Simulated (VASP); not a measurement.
# NiO (Fm-3m) in VASP: notebook

The runs below take NiO through single point, with PBE+U.

All numbers are computed with VASP 6.6.1; they aren't measurements. Logs are shortened: lines on timing, memory, paths and dates and some standing lists are left out, and cuts for length are marked.

**1. The cell of the first run**

Symmetry: Fm-3m, No. 225, cubic system. The conventional cell has a = 4.351 Å, b = 4.351 Å, c = 4.351 Å, α = 90.00°, β = 90.00°, γ = 90.00°. Within 2.9 Å of Ni (site symmetry m-3m) lie 6 O at 2.18 Å. Within 2.9 Å of O (site symmetry m-3m) lie 6 Ni at 2.18 Å.

**2. Single point, PBE+U, collinear spin, ferromagnetic start (10.30 Å³/atom)**

INCAR reads:

```
SYSTEM = NiO
PREC = Accurate
ENCUT = 1340
EDIFF = 1E-6
ISMEAR = 0
SIGMA = 0.02
LREAL = .False.
LASPH = .True.
NELM = 200
ALGO = Normal
ISIF = 2
LWAVE = .False.
LCHARG = .True.
ISPIN = 2
MAGMOM = 1.91 0.21
LORBIT = 11
LMAXMIX = 4
LDAU = .True.
LDAUTYPE = 2
LDAUL = 2 -1
LDAUU = 6.2 0
LDAUJ = 0 0
LDAUPRINT = 1
GGA = PE
LELF = .True.
LVHAR = .True.
NBANDS = 23
GGA_COMPAT = .False.
```

KPOINTS reads:

```
regular mesh
0
Gamma
  12 12 12
  0 0 0
```

POSCAR reads:

```
NiO
1.0
    0.0000000000      2.1755862567      2.1755862567
    2.1755862567      0.0000000000      2.1755862567
    2.1755862567      2.1755862567      0.0000000000
Ni O
1 1
Direct
    0.0000000000      0.0000000000      0.0000000000
    0.5000000000      0.5000000000      0.5000000000
```

Potentials or basis: VASP PAW PBE potentials, release 64 (Ni_sv_GW, O_h).

Command:

```
cat potpaw_PBE.64/Ni_sv_GW/POTCAR potpaw_PBE.64/O_h/POTCAR > POTCAR
mpirun -np 1 vasp_std > vasp.out
```

OUTCAR:

```text
SYSTEM = NiO
   PREC = Accurate
   ENCUT = 1340
   EDIFF = 1E-6
   ISMEAR = 0
   LREAL = .False.
   LASPH = .True.
   NELM = 200
   ISIF = 2
   ISPIN = 2
   LORBIT = 11
   GGA = PE

 ion  position               nearest neighbor table
   1  0.000  0.000  0.000-
   2  0.500  0.500  0.500-

  LATTYP: Found a face centered cubic cell.
 ALAT       =     4.3511725134

  Lattice vectors:

 A1 = (   0.0000000000,   2.1755862567,   2.1755862567)
 A2 = (   2.1755862567,   0.0000000000,   2.1755862567)
 A3 = (   2.1755862567,   2.1755862567,   0.0000000000)

Analysis of symmetry for initial positions (statically):
=====================================================================
 Subroutine PRICEL returns:
 Original cell was already a primitive cell.

 Routine SETGRP: Setting up the symmetry group for a
 face centered cubic supercell.

 Subroutine GETGRP returns: Found 48 space group operations
 (whereof 48 operations were pure point group operations)
 out of a pool of 48 trial point group operations.

The static configuration has the point symmetry O_h .

Analysis of symmetry for dynamics (positions and initial velocities):
=====================================================================
 Subroutine PRICEL returns:
 Original cell was already a primitive cell.

 Routine SETGRP: Setting up the symmetry group for a
 face centered cubic supercell.

 Subroutine GETGRP returns: Found 48 space group operations
 (whereof 48 operations were pure point group operations)
 out of a pool of 48 trial point group operations.

The dynamic configuration has the point symmetry O_h .

Analysis of structural, dynamic, and magnetic symmetry:
=====================================================================
 Subroutine PRICEL returns:
 Original cell was already a primitive cell.

 Routine SETGRP: Setting up the symmetry group for a
 face centered cubic supercell.

 Subroutine GETGRP returns: Found 48 space group operations
 (whereof 48 operations were pure point group operations)
 out of a pool of 48 trial point group operations.

The overall configuration has the point symmetry O_h .

 Subroutine INISYM returns: Found 48 space group operations
 (whereof 48 operations are pure point group operations),
 and found     1 'primitive' translations

----------------------------------------------------------------------------------------

                                     Primitive cell

  volume of cell :      20.5949

  direct lattice vectors                    reciprocal lattice vectors
     0.000000000  2.175586257  2.175586257    -0.229823110  0.229823110  0.229823110
     2.175586257  0.000000000  2.175586257     0.229823110 -0.229823110  0.229823110
     2.175586257  2.175586257  0.000000000     0.229823110  0.229823110 -0.229823110

  length of vectors
     3.076743590  3.076743590  3.076743590     0.398065304  0.398065304  0.398065304

  position of ions in fractional coordinates (direct lattice)
     0.000000000  0.000000000  0.000000000
     0.500000000  0.500000000  0.500000000

  ion indices of the primitive-cell ions
   primitive index   ion index
                 1           1
                 2           2

----------------------------------------------------------------------------------------

 KPOINTS: regular mesh

Automatic generation of k-mesh.
 Grid dimensions read from file:
 generate k-points for:   12   12   12

 Generating k-lattice:

  Cartesian coordinates                     Fractional coordinates (reciprocal lattice)
    -0.019151926  0.019151926  0.019151926     0.083333333  0.000000000  0.000000000
     0.019151926 -0.019151926  0.019151926     0.000000000  0.083333333  0.000000000
     0.019151926  0.019151926 -0.019151926     0.000000000  0.000000000  0.083333333

  Length of vectors
     0.033172109  0.033172109  0.033172109

  Shift w.r.t. Gamma in fractional coordinates (k-lattice)
     0.000000000  0.000000000  0.000000000

 Subroutine IBZKPT returns following result:
 ===========================================

 Found     72 irreducible k-points:

 Following reciprocal coordinates:
            Coordinates               Weight
  0.000000  0.000000  0.000000      1.000000
  0.083333  0.000000  0.000000      8.000000
  0.166667  0.000000  0.000000      8.000000
  0.250000  0.000000  0.000000      8.000000
  0.333333  0.000000  0.000000      8.000000
  0.416667  0.000000  0.000000      8.000000
[... 16 lines left out ...]
  0.500000  0.166667  0.000000     24.000000
 -0.416667  0.166667  0.000000     24.000000
 [... further k-points ...]
   k-points           NKPTS =     72   k-points in BZ     NKDIM =     72   number of bands    NBANDS=     23
   number of dos      NEDOS =    301   number of ions     NIONS =      2
   total plane-waves  NPLWV =  64000
   dimension x,y,z NGX =    40 NGY =   40 NGZ =   40
   dimension x,y,z NGXF=    80 NGYF=   80 NGZF=   80
   ions per type =               1   1
   NGX,Y,Z   is equivalent  to a cutoff of  21.61, 21.61, 21.61 a.u.
   NGXF,Y,Z  is equivalent  to a cutoff of  43.23, 43.23, 43.23 a.u.
 SYSTEM =  NiO
   PREC   = accura    normal or accurate (medium, high low for compatibility)
   ISTART =      0    job   : 0-new  1-cont  2-samecut
   ICHARG =      2    charge: 1-file 2-atom 10-const
   ISPIN  =      2    spin polarized calculation?
   LNONCOLLINEAR =      F non collinear calculations
   LSORBIT =      F    spin-orbit coupling
   LASPH  =      T    aspherical Exc in radial PAW
   ENCUT  = 1340.0 eV  98.49 Ry    9.92 a.u.   9.18  9.18  9.18*2*pi/ulx,y,z
   NELM   =    200;   NELMIN=  2; NELMDL= -5     # of ELM steps
   EDIFF  = 0.1E-05   stopping-criterion for ELM
   LREAL  =      F    real-space projection
[... 7 lines left out ...]
   TEBEG  =    0.0;   TEEND  =   0.0 temperature during run
   PSTRESS=    0.0 pullay stress
   NELECT =      24.0000    total number of electrons
   NUPDOWN=      -1.0000    fix difference up-down
   EMIN   =  10.00;   EMAX   =-10.00  energy-range for DOS
   EFERMI =   0.00;   METHOD = LEGACY
   ISMEAR =     0;   SIGMA  =   0.02  broadening in eV -4-tet -1-fermi 0-gaus
   EFERMI_NEDOS =   21; number of points for ismear=-14 and -15
   IALGO  =     38    algorithm
   IMIX   =      4    mixing-type and parameters
     AMIX     =   0.40;   BMIX     =  1.00
     AMIX_MAG =   1.60;   BMIX_MAG =  1.00
  volume/ion in A,a.u.               =      10.30        69.49
  Fermi-wavevector in a.u.,A,eV,Ry     =   1.722763  3.255551 40.380912  2.967913
  Thomas-Fermi vector in A             =   2.798767
   LORBIT       =     11    0 simple, 1 ext, 2 COOP (PROOUT), +10 PAW based schemes
 LDA+U is selected, type is set to LDAUTYPE =  2
   angular momentum for each species LDAUL =     2   -1
   U (eV)           for each species LDAUU =   6.2  0.0
   J (eV)           for each species LDAUJ =   0.0  0.0
   GGA     = PE    functional components
   LHFCALC =     F    Hartree Fock is set to
   AEXX    =    0.0000 exact exchange contribution
   IVDW    =     0    specifies the selected vdW correction
   LEPSILON=     F    determine dielectric tensor
   LRPA    =     F    only Hartree local field effects (RPA)
 spin polarized calculation
 Gauss-broadening in eV      SIGMA  =   0.02
  energy-cutoff  :     1340.00
  volume of cell :       20.59
 maximum number of plane-waves:      2305
 NGX is ok and might be reduce to    40

atom =   1  type =  1  l = 2

 onsite density matrix

spin component  1

  0.9392  0.0000  0.0000  0.0000 -0.0000
  0.0000  0.9392  0.0000  0.0000  0.0000
  0.0000  0.0000  0.9647  0.0000  0.0000
  0.0000  0.0000  0.0000  0.9392 -0.0000
 -0.0000  0.0000  0.0000 -0.0000  0.9647

spin component  2

  0.9324  0.0000 -0.0000  0.0000  0.0000
  0.0000  0.9324  0.0000  0.0000  0.0000
 -0.0000  0.0000  0.0827  0.0000  0.0000
  0.0000  0.0000  0.0000  0.9324 -0.0000
  0.0000  0.0000  0.0000 -0.0000  0.0827

 occupancies and eigenvectors

  o =  0.0827  v =  0.0000  0.0000  0.0000  0.0000  0.0000  0.0000  0.0000 -0.0044 -0.0000  1.0000      0.0000  0.0000  0.0000  0.0000  0.0000  0.0000  0.0000  0.0000  0.0000  0.0000
  o =  0.0827  v =  0.0000  0.0000  0.0000  0.0000  0.0000  0.0000 -0.0000 -1.0000  0.0000 -0.0044      0.0000  0.0000  0.0000  0.0000  0.0000  0.0000  0.0000  0.0000  0.0000  0.0000
  o =  0.9324  v =  0.0000  0.0000  0.0000  0.0000  0.0000  0.0000 -0.5419  0.0000  0.8405  0.0000      0.0000  0.0000  0.0000  0.0000  0.0000  0.0000  0.0000  0.0000  0.0000  0.0000
  o =  0.9324  v =  0.0000  0.0000  0.0000  0.0000  0.0000  1.0000  0.0000  0.0000  0.0000  0.0000      0.0000  0.0000  0.0000  0.0000  0.0000  0.0000  0.0000  0.0000  0.0000  0.0000
  o =  0.9324  v =  0.0000  0.0000  0.0000  0.0000  0.0000  0.0000  0.8405 -0.0000  0.5419 -0.0000      0.0000  0.0000  0.0000  0.0000  0.0000  0.0000  0.0000  0.0000  0.0000  0.0000
  o =  0.9392  v =  0.0000  0.8842 -0.0000 -0.4671 -0.0000  0.0000  0.0000  0.0000  0.0000  0.0000      0.0000  0.0000  0.0000  0.0000  0.0000  0.0000  0.0000  0.0000  0.0000  0.0000
  o =  0.9392  v =  1.0000  0.0000  0.0000  0.0000  0.0000  0.0000  0.0000  0.0000  0.0000  0.0000      0.0000  0.0000  0.0000  0.0000  0.0000  0.0000  0.0000  0.0000  0.0000  0.0000
  o =  0.9392  v =  0.0000  0.4671 -0.0000  0.8842  0.0000  0.0000  0.0000  0.0000  0.0000  0.0000      0.0000  0.0000  0.0000  0.0000  0.0000  0.0000  0.0000  0.0000  0.0000  0.0000
  o =  0.9647  v =  0.0000  0.0000  0.9993  0.0000 -0.0376  0.0000  0.0000  0.0000  0.0000  0.0000      0.0000  0.0000  0.0000  0.0000  0.0000  0.0000  0.0000  0.0000  0.0000  0.0000
  o =  0.9647  v =  0.0000 -0.0000  0.0376 -0.0000  0.9993  0.0000  0.0000  0.0000  0.0000  0.0000      0.0000  0.0000  0.0000  0.0000  0.0000  0.0000  0.0000  0.0000  0.0000  0.0000

 number of electron      24.0000000 magnetization       2.0000172

 Free energy of the ion-electron system (eV)
  ---------------------------------------------------
  ext. energy  EPLUGINS =         0.00000000
  ---------------------------------------------------
  free energy    TOTEN  =       -10.21791489 eV

  energy without entropy =      -10.21791489  energy(sigma->0) =      -10.21791489

 E-fermi :   5.2127     XC(G=0): -12.2766

 val. band max:        5.0744369895   @ k =   0.5000   0.0000   0.0000
 cond. band min:       6.7942186806   @ k =   0.0000   0.0000   0.0000
 fundamental gap:      1.7197816911
 Fermi energy:         5.2127232636

 spin component 1

 k-point     1 :       0.0000    0.0000    0.0000
  band No.  band energies     occupation
      1     -98.9358      1.00000
      2     -59.3085      1.00000
      3     -59.3085      1.00000
      4     -59.3085      1.00000
      5     -13.0154      1.00000
      6      -0.4139      1.00000
[... 15 lines left out ...]
     22      29.2589      0.00000
     23      29.2589      0.00000
[... 575 lines left out ...]
      1     -98.9344      1.00000
      2     -59.3235      1.00000
      3     -59.3139      1.00000
      4     -59.3116      1.00000
      5     -11.8611      1.00000
      6      -1.3670      1.00000
[... 15 lines left out ...]
     22      33.9241      0.00000
     23      34.1801      0.00000

 [... further k-points ...]

 spin component 2

 k-point     1 :       0.0000    0.0000    0.0000
  band No.  band energies     occupation
      1     -96.6433      1.00000
      2     -57.0682      1.00000
      3     -57.0682      1.00000
      4     -57.0681      1.00000
      5     -12.7465      1.00000
      6       1.6974      1.00000
[... 15 lines left out ...]
     22      31.3751      0.00000
     23      31.3752      0.00000
[... 575 lines left out ...]
      1     -96.6417      1.00000
      2     -57.0852      1.00000
      3     -57.0742      1.00000
      4     -57.0717      1.00000
      5     -11.5368      1.00000
      6      -0.7920      1.00000
[... 15 lines left out ...]
     22      34.6620      0.00000
     23      35.0395      0.00000

 [... further k-points ...]

------------------------ aborting loop because EDIFF is reached ----------------------------------------

  FORCE on cell =-STRESS in cart. coord.  units (eV):
  Direction    XX          YY          ZZ          XY          YZ          ZX
  --------------------------------------------------------------------------------------
  -------------------------------------------------------------------------------------
  Total       -1.3848212     -1.3848212     -1.3848212      0.0000000      0.0000000     -0.0000000
  in kB     -107.7321586   -107.7321586   -107.7321586      0.0000000      0.0000000     -0.0000000
  external PRESSURE =    -107.7321586 kB  Pullay stress =       0.0000000 kB

 VOLUME and BASIS-vectors are now :
 -----------------------------------------------------------------------------
  energy-cutoff  :     1340.00
  volume of cell :       20.59
      direct lattice vectors                 reciprocal lattice vectors
     0.000000000  2.175586257  2.175586257    -0.229823110  0.229823110  0.229823110
     2.175586257  0.000000000  2.175586257     0.229823110 -0.229823110  0.229823110
     2.175586257  2.175586257  0.000000000     0.229823110  0.229823110 -0.229823110

 POSITION                                       TOTAL-FORCE (eV/Angst)
 -----------------------------------------------------------------------------------
      0.00000      0.00000      0.00000        -0.000000      0.000000      0.000000
      2.17559      2.17559      2.17559         0.000000     -0.000000     -0.000000
 -----------------------------------------------------------------------------------
    total drift:                                0.000000     -0.000000     -0.000000

  FREE ENERGIE OF THE ION-ELECTRON SYSTEM (eV)
  ---------------------------------------------------
  free  energy   TOTEN  =       -10.2179148864 eV

  energy  without entropy=      -10.2179148864  energy(sigma->0) =      -10.21791489

 total charge

# of ion       s       p       d       f       tot
--------------------------------------------------
    1        2.149   6.179   7.685   0.007  16.020
    2        1.035   2.302   0.000   0.000   3.336
--------------------------------------------------
tot          3.184   8.480   7.685   0.007  19.356

 magnetization (x)

# of ion       s       p       d       f       tot
--------------------------------------------------
    1        0.010   0.011   1.782   0.001   1.803
    2        0.017   0.105   0.000   0.000   0.122
--------------------------------------------------
tot          0.027   0.116   1.782   0.001   1.925
```

It took 5.7 min on 1 thread of Intel Xeon Platinum 8488C (Sapphire Rapids), shared host; peak memory 0.47 GiB.

Results:

- Free energy: -10.2179 eV
- Pressure: -10.8 GPa
- Band gap on the k mesh: 1.72 eV (least direct gap 2.67 eV)
- Net moment: 2.00 μB per cell
- Site moments: Ni +1.80; O +0.12 μB
- Valence electrons inside the program's atomic spheres: Ni 16.02; O 3.34

Levels at points of the mesh, in eV from the valence-band top:
Spin up:
| k point | band 10 | band 11 | band 12 | band 13 | band 14 | band 15 | band 16 | band 17 |
| --- | --- | --- | --- | --- | --- | --- | --- | --- |
| (0.00, 0.00, 0.00) | -4.43 | -1.25 | -1.25 | -1.25 | 1.72 | 18.08 | 18.11 | 18.11 |
| (0.50, 0.00, 0.00) | -4.05 | -2.91 | 0.00 | 0.00 | 6.08 | 9.77 | 13.86 | 13.86 |
| (0.50, 0.50, 0.00) | -3.79 | -3.79 | -2.46 | -2.46 | 5.96 | 10.80 | 11.78 | 16.05 |
Spin down:
```tsv
k point	band 7	band 8	band 9	band 10	band 11	band 12	band 13	band 14	band 15	band 16
(0.00, 0.00, 0.00)	-3.38	-3.38	-0.95	-0.95	-0.95	2.06	2.94	2.94	18.02	18.32
(0.50, 0.00, 0.00)	-3.45	-3.45	-1.99	-1.72	-1.72	4.90	4.90	6.26	10.23	14.22
(0.50, 0.50, 0.00)	-3.95	-2.67	-2.67	-2.18	-2.18	3.36	3.61	6.58	11.06	12.02
```

Eigenvalues of the final occupation matrices:
```tsv
site	spin	trace	eigenvalues
site 1 d	1	4.75	0.94 0.94 0.94 0.96 0.96
site 1 d	2	2.96	0.08 0.08 0.93 0.93 0.93
```

Caveat: the cell stands under tension; a cell with one magnetic atom can't hold antiferromagnetic order, which such compounds often take. The state reached can hang on the start; a lower one may exist.

(Continued in part 2 of 2.)
